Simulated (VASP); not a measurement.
# Hf8Si15 in VASP: single point with PBEsol

Aim: the single point of Hf8Si15 with PBEsol.

Program: VASP 6.6.1. These are calculated values, not measurements. Logs are shortened: lines on timing, memory, paths and dates and some standing lists are left out, and cuts for length are marked.

## (1) The cell of the first run

The typed cell holds 23 atoms: a = 7.280 Å, b = 7.285 Å, c = 7.354 Å, α = 104.37°, β = 90.00°, γ = 90.00°.

## (2) Single point, PBEsol (atoms taken out)

Contents of INCAR:

```
SYSTEM = Hf8Si15
  ALGO = Normal
  EDIFF = 1E-6
  ENCUT = 500
  GGA = PS
  GGA_COMPAT = .FALSE.
  ISIF = 2
  ISMEAR = 0
  KPAR = 4
  LASPH = .TRUE.
  LCHARG = .TRUE.
  LREAL = .FALSE.
  LVHAR = .TRUE.
  LWAVE = .FALSE.
  NBANDS = 87
  NELM = 120
  PREC = Accurate
  SIGMA = 0.1
```

Contents of KPOINTS:

```
k-points
0
G
  5 5 5
  0 0 0
```

Contents of POSCAR:

```
Hf8Si15
1.0
    0.0000120000     -0.0000210000      7.2798000000
   -7.2851920000      0.0022040000     -0.0000120000
    1.8234820000     -7.1248180000      0.0000240000
Hf Si
8 15
Direct
    0.1251892796      0.4477971242      0.7910068906
    0.6251891206      0.4409632720      0.7908204005
    0.1251913533      0.9488125178      0.7926955370
    0.6251894813      0.9555533999      0.7923416577
    0.3760691777      0.0504569265      0.2052415677
    0.8743125299      0.0504574775      0.2052397589
    0.3679663821      0.5523034226      0.2058394182
    0.8824140436      0.5523040600      0.2058445039
    0.1251978523      0.2762803560      0.1121952637
    0.6251820839      0.2849271968      0.1164423207
    0.1251832875      0.7770379368      0.1022529170
    0.6251997369      0.7732239250      0.1184066000
    0.3749561384      0.2240979827      0.8920912659
    0.8754192959      0.2241146058      0.8921610023
    0.3805015962      0.7194799548      0.8811439689
    0.8698731079      0.7194621538      0.8810727077
    0.1251916715      0.1238919974      0.4978462682
    0.6251941883      0.1249749817      0.4984384669
    0.1251887376      0.6255978420      0.5010308315
    0.3790677353      0.3794383865      0.4999381782
    0.8713100443      0.3794370183      0.4999383212
    0.3788875538      0.8721681177      0.5003865982
    0.8715101600      0.8721865727      0.5003937491
```

Potentials or basis: VASP PAW PBE potentials, release 64 (Hf_pv, Si).

Run with:

```
cat potpaw_PBE.64/Hf_pv/POTCAR potpaw_PBE.64/Si/POTCAR > POTCAR
mpirun -np 4 vasp_std > vasp.out
```

OUTCAR:

```text
SYSTEM = Hf8Si15
   EDIFF = 1E-6
   ENCUT = 500
   GGA = PS
   ISIF = 2
   ISMEAR = 0
   LASPH = .TRUE.
   LREAL = .FALSE.
   NELM = 120
   PREC = Accurate

 ion  position               nearest neighbor table
   1  0.125  0.448  0.791-  13 2.67  14 2.67  16 2.68  15 2.68  19 2.76  17 2.77  20 2.78  21 2.78
                            11 2.88   9 2.93   7 3.44   8 3.44   3 3.64   2 3.64   2 3.64   3 3.65
   2  0.625  0.441  0.791-  13 2.64  14 2.64  16 2.66  15 2.66  18 2.73  21 2.74  20 2.74  10 2.89
                            12 2.96   7 3.50   8 3.50   4 3.54   1 3.64   1 3.64   4 3.75
   3  0.125  0.949  0.793-  13 2.67  14 2.67  16 2.68  15 2.68  19 2.76  17 2.78  23 2.78  22 2.78
                            11 2.86   9 2.90   6 3.46   5 3.46   1 3.64   4 3.64   4 3.64   1 3.65
   4  0.625  0.956  0.792-  13 2.64  14 2.64  16 2.67  15 2.67  18 2.74  22 2.75  23 2.75  10 2.93
                            12 3.02   5 3.46   6 3.46   2 3.54   3 3.64   3 3.64   2 3.75
   5  0.376  0.050  0.205-   9 2.66  11 2.67  12 2.67  10 2.68  18 2.77  17 2.77  22 2.79  20 2.80
                            13 2.89  15 2.94   4 3.46   3 3.46   6 3.63   7 3.63   6 3.65   7 3.66
   6  0.874  0.050  0.205-   9 2.66  11 2.67  12 2.67  10 2.68  18 2.77  17 2.77  23 2.79  21 2.80
                            14 2.89  16 2.94   4 3.46   3 3.46   5 3.63   8 3.63   5 3.65   8 3.66
   7  0.368  0.552  0.206-   9 2.64  11 2.65  12 2.65  10 2.66  19 2.75  22 2.76  20 2.76  13 2.88
                            15 2.94   1 3.44   2 3.50   8 3.53   5 3.63   5 3.66   8 3.75
   8  0.882  0.552  0.206-   9 2.64  11 2.65  12 2.65  10 2.66  19 2.75  21 2.76  23 2.76  14 2.88
                            16 2.94   1 3.44   2 3.50   7 3.53   6 3.63   6 3.66   7 3.75
   9  0.125  0.276  0.112-  14 2.40  13 2.40   7 2.64   8 2.64   5 2.66   6 2.66   3 2.90   1 2.93
[... 21 lines left out ...]
  20  0.379  0.379  0.500-  19 2.57  18 2.58  17 2.62   2 2.74   7 2.76   1 2.78   5 2.80
  21  0.871  0.379  0.500-  19 2.57  18 2.58  17 2.62   2 2.74   8 2.76   1 2.78   6 2.80
  22  0.379  0.872  0.500-  18 2.57  19 2.58  17 2.61   4 2.75   7 2.76   3 2.78   5 2.79
  23  0.872  0.872  0.500-  18 2.57  19 2.58  17 2.61   4 2.75   8 2.76   3 2.78   6 2.79

  LATTYP: Found a simple monoclinic cell.
 ALAT       =     7.2851923334
 B/A-ratio  =     0.9992598228
 C/A-ratio  =     1.0095083462
 COS(beta)  =    -0.2482353275

  Lattice vectors:

 A1 = (  -7.2851920000,   0.0022040000,  -0.0000120000)
 A2 = (  -0.0000120000,   0.0000210000,  -7.2798000000)
 A3 = (   1.8234820000,  -7.1248180000,   0.0000240000)

Analysis of symmetry for initial positions (statically):
=====================================================================
 Subroutine PRICEL returns:
 Original cell was already a primitive cell.

 Routine SETGRP: Setting up the symmetry group for a
 simple monoclinic supercell.

 Subroutine GETGRP returns: Found  1 space group operations
 (whereof  1 operations were pure point group operations)
 out of a pool of  4 trial point group operations.

The static configuration has the point symmetry C_1 .

Analysis of symmetry for dynamics (positions and initial velocities):
=====================================================================
 Subroutine PRICEL returns:
 Original cell was already a primitive cell.

 Routine SETGRP: Setting up the symmetry group for a
 simple monoclinic supercell.

 Subroutine GETGRP returns: Found  1 space group operations
 (whereof  1 operations were pure point group operations)
 out of a pool of  4 trial point group operations.

The dynamic configuration has the point symmetry C_1 .

 Subroutine INISYM returns: Found  1 space group operations
 (whereof  1 operations are pure point group operations),
 and found     1 'primitive' translations

----------------------------------------------------------------------------------------

                                     Primitive cell

  volume of cell :     377.8336

  direct lattice vectors                    reciprocal lattice vectors
     0.000012000 -0.000021000  7.279800000    -0.000000226  0.000000405  0.137366411
    -7.285192000  0.002204000 -0.000012000    -0.137275371 -0.035133412  0.000000125
     1.823482000 -7.124818000  0.000024000    -0.000042465 -0.140365331 -0.000000405

  length of vectors
     7.279800000  7.285192333  7.354462464     0.137366411  0.141699979  0.140365337

  position of ions in fractional coordinates (direct lattice)
     0.125189280  0.447797124  0.791006891
     0.625189121  0.440963272  0.790820401
     0.125191353  0.948812518  0.792695537
     0.625189481  0.955553400  0.792341658
     0.376069178  0.050456926  0.205241568
     0.874312530  0.050457477  0.205239759
[... 15 lines left out ...]
     0.378887554  0.872168118  0.500386598
     0.871510160  0.872186573  0.500393749

  ion indices of the primitive-cell ions
   primitive index   ion index
                 1           1
[... 37 lines left out ...]

  Length of vectors
     0.027473282  0.028339996  0.028073067

  Shift w.r.t. Gamma in fractional coordinates (k-lattice)
     0.000000000  0.000000000  0.000000000

 Subroutine IBZKPT returns following result:
 ===========================================

 Found     63 irreducible k-points:

 Following reciprocal coordinates:
            Coordinates               Weight
  0.000000  0.000000  0.000000      1.000000
  0.200000  0.000000 -0.000000      2.000000
  0.400000  0.000000 -0.000000      2.000000
 -0.000000  0.200000  0.000000      2.000000
  0.200000  0.200000  0.000000      2.000000
  0.200000 -0.200000 -0.000000      2.000000
[... 16 lines left out ...]
  0.400000 -0.200000 -0.200000      2.000000
 -0.000000  0.400000  0.200000      2.000000
 [... further k-points ...]
   k-points           NKPTS =     63   k-points in BZ     NKDIM =     63   number of bands    NBANDS=     87
   number of dos      NEDOS =    301   number of ions     NIONS =     23
   total plane-waves  NPLWV = 157464
   dimension x,y,z NGX =    54 NGY =   54 NGZ =   54
   dimension x,y,z NGXF=   108 NGYF=  108 NGZF=  108
   ions per type =               8  15
   NGX,Y,Z   is equivalent  to a cutoff of  12.33, 12.32, 12.21 a.u.
   NGXF,Y,Z  is equivalent  to a cutoff of  24.66, 24.65, 24.41 a.u.
 SYSTEM =  Hf8Si15
   PREC   = accura    normal or accurate (medium, high low for compatibility)
   ISTART =      0    job   : 0-new  1-cont  2-samecut
   ICHARG =      2    charge: 1-file 2-atom 10-const
   ISPIN  =      1    spin polarized calculation?
   LNONCOLLINEAR =      F non collinear calculations
   LSORBIT =      F    spin-orbit coupling
   LASPH  =      T    aspherical Exc in radial PAW
   ENCUT  =  500.0 eV  36.75 Ry    6.06 a.u.  13.27 13.28 13.41*2*pi/ulx,y,z
   NELM   =    120;   NELMIN=  2; NELMDL= -5     # of ELM steps
   EDIFF  = 0.1E-05   stopping-criterion for ELM
   LREAL  =      F    real-space projection
   EDIFFG = 0.1E-04   stopping-criterion for IOM
   NSW    =      0    number of steps for IOM
   IBRION =     -1    ionic relax: 0-MD 1-quasi-New 2-CG
   NFREE  =      0    steps in history (QN), initial steepest desc. (CG)
   ISIF   =      2    stress and relaxation
   ISYM   =      2    0-nonsym 1-usesym 2-fastsym
   POTIM  = 0.5000    time-step for ionic-motion
   TEBEG  =    0.0;   TEEND  =   0.0 temperature during run
   PSTRESS=    0.0 pullay stress
   NELECT =     140.0000    total number of electrons
   NUPDOWN=      -1.0000    fix difference up-down
   EMIN   =  10.00;   EMAX   =-10.00  energy-range for DOS
   EFERMI =   0.00;   METHOD = LEGACY
   ISMEAR =     0;   SIGMA  =   0.10  broadening in eV -4-tet -1-fermi 0-gaus
   EFERMI_NEDOS =   21; number of points for ismear=-14 and -15
   IALGO  =     38    algorithm
   IMIX   =      4    mixing-type and parameters
     AMIX     =   0.40;   BMIX     =  1.00
     AMIX_MAG =   1.60;   BMIX_MAG =  1.00
  volume/ion in A,a.u.               =      16.43       110.86
  Fermi-wavevector in a.u.,A,eV,Ry     =   1.175847  2.222028 18.811620  1.382615
  Thomas-Fermi vector in A             =   2.312220
   LORBIT       =      0    0 simple, 1 ext, 2 COOP (PROOUT), +10 PAW based schemes
   GGA     = PS    functional components
   LHFCALC =     F    Hartree Fock is set to
   AEXX    =    0.0000 exact exchange contribution
   IVDW    =     0    specifies the selected vdW correction
   LEPSILON=     F    determine dielectric tensor
   LRPA    =     F    only Hartree local field effects (RPA)
 non-spin polarized calculation
 Gauss-broadening in eV      SIGMA  =   0.10
  energy-cutoff  :      500.00
  volume of cell :      377.83
 maximum number of plane-waves:      9620
 NGX is ok and might be reduce to    54
   NGX = 27   NGY = 27   NGZ = 27

 number of electron     139.9999998 magnetization

 Free energy of the ion-electron system (eV)
  ---------------------------------------------------
  ext. energy  EPLUGINS =         0.00000000
  ---------------------------------------------------
  free energy    TOTEN  =      -184.39402770 eV

  energy without entropy =     -184.36915707  energy(sigma->0) =     -184.38159238

 E-fermi :   7.7595     XC(G=0): -11.4332

 val. band max:        7.7425793358   @ k =   0.2000   0.4000  -0.2000
 cond. band min:       7.7628673834   @ k =   0.2000  -0.2000   0.4000
 fundamental gap:      0.0202880476
 Fermi energy:         7.7594525845

 k-point     1 :       0.0000    0.0000    0.0000
  band No.  band energies     occupation
      1     -22.6880      2.00000
      2     -22.6611      2.00000
      3     -22.6550      2.00000
      4     -22.6527      2.00000
      5     -22.6455      2.00000
      6     -22.6314      2.00000
[... 2029 lines left out ...]
     81       9.7273      0.00000
     82       9.8787      0.00000

 [... further k-points ...]

 [bands above 82 left out]

------------------------ aborting loop because EDIFF is reached ----------------------------------------

  FORCE on cell =-STRESS in cart. coord.  units (eV):
  Direction    XX          YY          ZZ          XY          YZ          ZX
  --------------------------------------------------------------------------------------
  -------------------------------------------------------------------------------------
  Total        1.1244379      0.1148775      0.3844216      0.0110784      0.0006698     -0.0015878
  in kB        4.7681014      0.4871301      1.6301133      0.0469774      0.0028402     -0.0067330
  external PRESSURE =       2.2951149 kB  Pullay stress =       0.0000000 kB

 VOLUME and BASIS-vectors are now :
 -----------------------------------------------------------------------------
  energy-cutoff  :      500.00
  volume of cell :      377.83
      direct lattice vectors                 reciprocal lattice vectors
     0.000012000 -0.000021000  7.279800000    -0.000000226  0.000000405  0.137366411
    -7.285192000  0.002204000 -0.000012000    -0.137275371 -0.035133412  0.000000125
     1.823482000 -7.124818000  0.000024000    -0.000042465 -0.140365331 -0.000000405

 POSITION                                       TOTAL-FORCE (eV/Angst)
 -----------------------------------------------------------------------------------
     -1.81990     -5.63480      0.91137         0.026881     -0.051901     -0.000076
     -1.77045     -5.63349      4.55127         0.004255     -0.026663      0.000035
     -5.46681     -5.64572      0.91138         0.011311     -0.000969     -0.000094
     -5.51656     -5.64320      4.55126         0.015037     -0.061621      0.000087
      0.00667     -1.46221      2.73771        -0.040470      0.023080      0.017253
      0.00667     -1.46220      6.36482        -0.040698      0.023039     -0.017142
[... 15 lines left out ...]
     -5.44146     -3.56325      2.75823         0.013514      0.043148     -0.000482
     -5.44158     -3.56331      6.34442         0.013943      0.043384      0.000049
 -----------------------------------------------------------------------------------
    total drift:                                0.000047     -0.000274      0.000122

  FREE ENERGIE OF THE ION-ELECTRON SYSTEM (eV)
  ---------------------------------------------------
  free  energy   TOTEN  =      -184.3940276964 eV

  energy  without entropy=     -184.3691570677  energy(sigma->0) =     -184.38159238
```

Wall time 8.3 min (4 MPI ranks of Intel Xeon Platinum 8488C (Sapphire Rapids), shared host); peak memory 1.3 GiB.

What came out:

- Free energy: -184.3940 eV
- Pressure: 0.2 GPa
- Largest force: 0.069 eV/Å
- Band gap on the k mesh: zero (bands 70 and 71 overlap by 1.03 eV)

Forces on the atoms (eV/Å):
```
Hf   0.027 -0.052  0.000
Hf   0.004 -0.027  0.000
Hf   0.011 -0.001  0.000
Hf   0.015 -0.062  0.000
Hf  -0.040  0.023  0.017
Hf  -0.041  0.023 -0.017
Hf   0.016  0.015  0.065
Hf   0.016  0.015 -0.065
Si   0.015 -0.010  0.000
Si   0.009 -0.009  0.000
Si  -0.004 -0.015  0.000
Si  -0.015  0.021  0.000
Si   0.005 -0.022  0.009
Si   0.004 -0.019 -0.009
Si  -0.015 -0.017  0.000
Si  -0.015 -0.020  0.001
Si  -0.022  0.004  0.000
Si  -0.009 -0.014  0.000
Si  -0.062  0.005  0.000
Si   0.036  0.037  0.005
Si   0.036  0.037 -0.004
Si   0.014  0.043  0.000
Si   0.014  0.043  0.000
```

Caveat: the cell differs from its parent crystal (atoms taken out); the PAW data sets were made with another functional, which shifts forces and pressure a little; spin-orbit coupling is left out, which moves the levels of the heavy elements.

The gap in the log of VASP goes by the Fermi energy; the results here count the filled bands.